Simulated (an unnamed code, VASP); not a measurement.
One calculation of K4H, two programs

The input INCAR:

```
ALGO     = Normal         # electronic algorithm
EDIFF    = 1E-6           # SCF threshold, eV
EDIFFG   = -0.01          # ionic threshold
ENCUT    = 600            # plane-wave cutoff, eV
GGA      = PE             # functional
IBRION   = 2              # ionic algorithm
ISIF     = 3              # what is computed and relaxed
ISMEAR   = 0              # smearing method
LASPH    = True           # aspherical terms in the spheres
LCHARG   = False          # write CHGCAR
LREAL    = False          # projectors in reciprocal space
LWAVE    = False          # write WAVECAR
NELM     = 80             # most SCF steps
NSW      = 100            # ionic steps
PREC     = Accurate       # precision mode
SIGMA    = 0.1            # smearing width, eV
```

The input KPOINTS:

```
k-points
0
Gamma
  8 8 6
```

The input POSCAR:

```
K4H
1.0
    5.0802417300      0.0000000000      0.0000000000
    0.0000000000      5.0802417300      0.0000000000
    0.0000000000      0.0000000000      7.1845467500
K H
4 1
Direct
    0.5000000000      0.0000000000      0.2500000000
    0.0000000000      0.5000000000      0.7500000000
    0.5000000000      0.0000000000      0.7500000000
    0.0000000000      0.5000000000      0.2500000000
    0.0000000000      0.0000000000      0.0000000000
```

Input for the unnamed code:

```yaml
crystal:
  lattice:
    - [5.08024173, 0.0, 0.0]
    - [0.0, 5.08024173, 0.0]
    - [0.0, 0.0, 7.18454675]
  atoms:
    - { symbol: K, position: [0.5, 0.0, 0.25] }
    - { symbol: K, position: [0.0, 0.5, 0.75] }
    - { symbol: K, position: [0.5, 0.0, 0.75] }
    - { symbol: K, position: [0.0, 0.5, 0.25] }
    - { symbol: H, position: [0.0, 0.0, 0.0] }
basis:
  ecutwfc: 420
kpoints:
  mp_grid: { grid: [8, 8, 6] }
hamiltonian:
  xc: pbe
scf:
  occupations: { method: gaussian, width: 0.1 }
output:
  forces: true
  stress: true
  eigenvalues: true
  write_density: true
  write_potential: true
  elf: true
  volumetric_format: npy
relax:
  adjacent_minimum: "off"
  f_tol: 0.01
  max_steps: 80
  cell: { stress_tol: 0.05 }
```

Change from the starting cell: ordered vacancies on the anion sites of antifluorite (P4/mmm, No. 123).

Alike in both runs: task relaxation of cell and atoms; functional PBE; k mesh 8 × 8 × 6; occupations gaussian, width 0.1 eV; no spin polarisation.

```csv
,VASP,unnamed code
version,VASP 6.6.1,unnamed code
potentials or method,"VASP PAW PBE potentials, release 64 (K_sv, H), cutoff 600 eV","scalar-relativistic, plane waves, PAW"
valence electrons in the cell,37,37
```

The unnamed code gave:

| Property | Result |
| --- | --- |
| gap on the k mesh at the Fermi level, each at its own relaxed structure (eV) | none |
| relaxed volume (Å³/atom) | 50.08 |
| relaxed length of the cell vector where the two differ most in proportion (Å) | 7.992 |

**Question.** Which values does VASP return?

**Answer.** gap on the k mesh at the Fermi level, each at its own relaxed structure (eV): none; relaxed volume (Å³/atom): 49.82; relaxed length of the cell vector where the two differ most in proportion (Å): 7.975.

A gap of «none» marks a metal or a gap that the smearing closes.

Noted on VASP's run: the volume moved by over 15 %.

Cost of the runs:

|  | unnamed code | VASP |
| --- | --- | --- |
| wall time | 232 s | not given |
| run on | 1 thread | 1 core |
| processor | Arm Neoverse N1 | Intel Xeon Platinum 8488C (Sapphire Rapids) |
| launch command | `dft run input.yaml --threads 1 --pin off --max-ram 2048MiB --backend cpu --events-out ev --progress --plain --runs-dir out` | `mpirun -np 1 vasp_std > vasp.out` |

Each run was timed once on a host shared with other jobs, which can slow it. The unnamed code's time covers its whole relaxation, of 8 steps. The unnamed code was a development build.
